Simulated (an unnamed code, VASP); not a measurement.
## As in VASP and in the unnamed code

```xyz
3
Lattice="5.0626 0.0000 0.0000 -2.5313 4.3844 0.0000 0.0000 0.0000 3.1036" Properties=species:S:1:pos:R:3 pbc="T T T"
As    0.0000    0.0000    0.0000
As    0.0000    2.9229    1.5518
As    2.5313    1.4615    1.5518
```

Alike in both runs: task relaxation of cell and atoms; functional r2SCAN; k mesh 6 × 6 × 6; occupations gaussian, width 0.1 eV; no spin polarisation.

|  | VASP | unnamed code |
| --- | --- | --- |
| version | VASP 6.6.1 | unnamed code |
| potentials or method | VASP PAW PBE potentials, release 64 (As), cutoff 600 eV | scalar-relativistic, plane waves, PAW |
| valence electrons in the cell | 15 | 45 |

The unnamed code gave:

| Quantity | Value |
| --- | --- |
| gap on the k mesh at the Fermi level, each at its own relaxed structure (eV) | none |
| relaxed volume (Å³/atom) | 19.17 |
| relaxed length of the cell vector where the two differ most in proportion (Å) | 4.915 |

**Question.** Estimate VASP's values.

**Answer.** gap on the k mesh at the Fermi level, each at its own relaxed structure (eV): none; relaxed volume (Å³/atom): 19.14; relaxed length of the cell vector where the two differ most in proportion (Å): 4.912.

VASP's potentials were made for PBE, not for r2SCAN. A gap of «none» marks a metal or a gap that the smearing closes. VASP's potentials hold 15 valence electrons a cell and the unnamed code's 45, so a difference there can come from the potentials and not from the codes.

Noted on VASP's run: the volume moved by over 15 %.
